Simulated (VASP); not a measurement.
Set up this calculation in VASP 6.6.1, as the native input.

```yaml
Task: relaxation of the atoms
Functional: LDA
Potentials_or_basis: VASP PAW LDA potentials, release 64 (Mg, S)
Cutoff: 520 eV
k_mesh: 6 × 6 × 6
Occupations: gaussian, width 0.02 eV
Spin: no spin polarisation
Dipole_correction: no
Further_INCAR_settings: ALGO = Normal; EDIFF = 1e-07; IBRION = 2; EDIFFG = -0.002; NSW = 60
```

The structure of MgS lies in POSCAR:

```
MgS
1.0
   -0.0326074153      2.7922913198      2.7922913198
    2.7922913198     -0.0326074153      2.7922913198
    2.7922913198      2.7922913198     -0.0326074153
Mg S
1 1
Direct
   -0.0010477647     -0.0010477647     -0.0010477647
    0.2510477647      0.2510477647      0.2510477647
```

This cell differs from its parent crystal: strained cell.

These files were run (other wordings do the same):

INCAR

```
SYSTEM = MgS
ALGO = Normal
EDIFF = 1E-7
EDIFFG = -0.002
ENCUT = 520
GGA_COMPAT = .FALSE.
IBRION = 2
ISIF = 2
ISMEAR = 0
LASPH = .TRUE.
LCHARG = .FALSE.
LREAL = .FALSE.
LWAVE = .FALSE.
NELM = 120
NELMIN = 4
NSW = 60
PREC = Accurate
SIGMA = 0.02
```

KPOINTS

```
k-points
0
G
  6 6 6
  0 0 0
```

Potentials or basis: VASP PAW LDA potentials, release 64 (Mg, S).

Run with:

```sh
$ cat potpaw_LDA.64/Mg/POTCAR potpaw_LDA.64/S/POTCAR > POTCAR
$ mpirun -np 1 vasp_std > vasp.out
```

Results of the run:

```
Energy gained by relaxing : 0.0 meV/atom
Ionic steps               : 3
Pressure after relaxing   : -1.1 GPa
Band gap on the k mesh    : 3.24 eV
```

Caveat: the cell differs from its parent crystal (strained cell).

Run time: 21 s on 1 thread of Intel Xeon 8481C (shared host), peak memory 0.15 GiB.
